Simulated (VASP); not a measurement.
A run of VASP 6.6.1 is set up as follows.

Contents of INCAR:

```
PREC = Accurate ; ENCUT = 500
EDIFF = 1E-7 ; ISMEAR = 0
SIGMA = 0.2 ; LREAL = False
LASPH = True ; NELM = 120
ALGO = Normal ; ISIF = 3
LWAVE = False ; LCHARG = False
GGA = PE ; IBRION = 2
NSW = 36 ; EDIFFG = -0.08
GGA_COMPAT = False ; NELMIN = 4
```

Contents of KPOINTS:

```
regular mesh
0
Gamma
  5 5 6
```

Contents of POSCAR:

```
Zr2Cl
1.0
    5.0078126200      0.0000000000      0.0000000000
   -2.5039063100      4.3368929500      0.0000000000
    0.0000000000      0.0000000000      3.0637179900
Zr Cl
2 1
Direct
    0.0000000000      0.0000000000      0.5000000000
    0.3333333300      0.6666666700      0.0000000000
    0.6666666700      0.3333333300      0.5000000000
```

Potentials or basis: VASP PAW PBE potentials, release 64 (Zr_sv, Cl).

Command:

```bash
$ cat potpaw_PBE.64/Zr_sv/POTCAR potpaw_PBE.64/Cl/POTCAR > POTCAR
$ mpirun -np 1 vasp_std > vasp.out
```

Question: Estimate the relaxed cell.

Answer: a = 4.892 Å, b = 4.892 Å, c = 3.076 Å, α = 90.00°, β = 90.00°, γ = 120.00°.

Question: Estimate the band gap on the k mesh.

Answer: Zero (an odd number of electrons rules out a gap without spin polarisation).

Final structure:
```
Zr Cl
1.0
     4.89223    0.00000    0.00000
    -2.44612    4.23680    0.00000
     0.00000    0.00000    3.07617
Zr Cl
2 1
Direct
  0.00000 0.00000 0.50000
  0.33333 0.66667 0.00000
  0.66667 0.33333 0.50000
```

Timing: the PBE cell relaxation behind this (3 atoms in its input) took 91 s of wall time on one MPI rank of Intel Xeon (Emerald Rapids). The host was shared with other jobs, which can slow a run.
